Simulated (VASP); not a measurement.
Set up this calculation in VASP 6.6.1, as the native input.

```
Task                   : single point
Functional             : PBE
Potentials or basis    : VASP PAW PBE potentials, release 64 (Ra_sv, Se)
Cutoff                 : 500 eV
k mesh                 : 6 × 6 × 6
Occupations            : gaussian, width 0.05 eV
Spin                   : no spin polarisation
Dipole correction      : no
Further INCAR settings : ALGO = Normal; EDIFF = 1e-06; NBANDS = 15
```

The structure of RaSe lies in POSCAR:

```
RaSe
1.0
    0.0000000000      3.7644123224      3.7644123224
    3.7644123224      0.0000000000      3.7644123224
    3.7644123224      3.7644123224      0.0000000000
Ra Se
1 1
Direct
    0.0000000000      0.0000000000      0.0000000000
    0.2500000000      0.2500000000      0.2500000000
```

One way to write it, as run:

INCAR

```
SYSTEM = RaSe
ALGO = Normal
EDIFF = 1E-6
ENCUT = 500
GGA = PE
GGA_COMPAT = .False.
ISIF = 2
ISMEAR = 0
LASPH = .True.
LCHARG = .False.
LREAL = .False.
LWAVE = .False.
NBANDS = 15
NELM = 120
PREC = Accurate
SIGMA = 0.05
```

KPOINTS

```
k-points
0
Gamma
  6 6 6
  0 0 0
```

Potentials or basis: VASP PAW PBE potentials, release 64 (Ra_sv, Se).

Command:

```sh
$ cat potpaw_PBE.64/Ra_sv/POTCAR potpaw_PBE.64/Se/POTCAR > POTCAR
$ mpirun -np 1 vasp_std > vasp.out
```

Results of the run:

* Pressure: 0.0 GPa
* Band gap on the k mesh: 1.98 eV (least direct gap 2.60 eV)

Caveat: spin-orbit coupling is left out, which moves the levels of the heavy elements.

It took 38 s on 1 thread of Intel(R) Xeon(R) Platinum 8259CL CPU @ 2.50GHz (Skylake/Cascade Lake), with other jobs on the host, peak memory 0.26 GiB.
